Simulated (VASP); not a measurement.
# Al: single point with LDA

Al:

```xyz
1
Lattice="-1.5946 1.5946 1.5946 1.5946 -1.5946 1.5946 1.5946 1.5946 -1.5946" Properties=species:S:1:pos:R:3 pbc="T T T"
Al    0.0000    0.0000    0.0000
```

This isn't the form of Al at room conditions, which is fcc.

* Program: VASP 6.6.1
* Task: single point
* Functional: LDA
* Potentials or basis: VASP PAW LDA potentials, release 64 (Al)
* Cutoff: 500 eV
* k mesh: 16 × 16 × 16
* Occupations: fermi-dirac, width 0.15 eV
* Spin: no spin polarisation

```json
{"Pressure": "0.1 GPa", "Band gap on the k mesh": "zero (an odd number of electrons rules out a gap without spin polarisation)"}
```

Levels at points of the mesh, in eV from the Fermi level:
| k point | band 1 | band 2 | band 3 | band 4 |
| --- | --- | --- | --- | --- |
| (0.00, 0.00, 0.00) | -11.20 | 13.31 | 13.31 | 13.31 |
| (0.50, 0.00, 0.00) | -4.33 | -3.88 | 8.18 | 8.33 |
| (0.50, 0.50, 0.50) | 1.88 | 1.88 | 1.88 | 3.04 |

Run time: 5.3 s on 1 thread of Intel(R) Xeon(R) Processor (Emerald Rapids), on a shared host, peak memory 0.12 GiB.
